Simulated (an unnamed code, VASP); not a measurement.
## One calculation of HfGeF, two programs

```xyz
6
Lattice="3.3696 0.0000 0.0000 0.0000 3.3696 0.0000 0.0000 0.0000 7.4010" Properties=species:S:1:pos:R:3 pbc="T T T"
Hf    0.0000    1.6848    1.7836
Hf    1.6848    0.0000    5.6174
F     0.0000    1.6848    4.5886
F     1.6848    0.0000    2.8124
Ge    0.0000    0.0000    0.0000
Ge    1.6848    1.6848    0.0000
```

Alike in both runs: task relaxation of cell and atoms; functional PBE; k mesh 5 × 5 × 3; no spin polarisation.

```csv
,VASP,unnamed code
version,VASP 6.6.1,unnamed code
potentials or method,"VASP PAW PBE potentials, release 64 (Hf_pv, F, Ge_d)",PAW plane waves
plane-wave cutoff (eV),600,420
occupations,"fermi-dirac, width 0.1 eV",fermi-dirac
valence electrons in the cell,62,94
```

The unnamed code gave:

| Property | Result |
| --- | --- |
| gap on the k mesh at the Fermi level, each at its own relaxed structure (eV) | none |
| relaxed volume (Å³/atom) | 17.97 |
| relaxed length of the cell vector where the two differ most in proportion (Å) | 3.855 |

Problem. Estimate VASP's values.

Solution. gap on the k mesh at the Fermi level, each at its own relaxed structure (eV): none; relaxed volume (Å³/atom): 17.69; relaxed length of the cell vector where the two differ most in proportion (Å): 3.826.

A gap of «none» marks a metal or a gap that the smearing closes. VASP's potentials hold 62 valence electrons a cell and the unnamed code's 94, so a difference there can come from the potentials and not from the codes.

The k mesh is coarse, so the values compare programs but aren't converged. Spin-orbit coupling is off throughout. Noted on VASP's run: the volume moved by over 15 %.

Time and hardware:

- unnamed code: 66 s of wall time on 1 thread of an Intel Xeon 6975P-C (Granite Rapids), started by `dft run input.yaml --threads 1 --pin off --max-ram 2560MiB --backend cpu --events-out ev --progress --plain --runs-dir out`.

Each time is that of a single run on a shared host, so it is rough. The unnamed code's time covers its whole relaxation, of 19 steps. The unnamed code was a development build. These times show the scale of the cost.
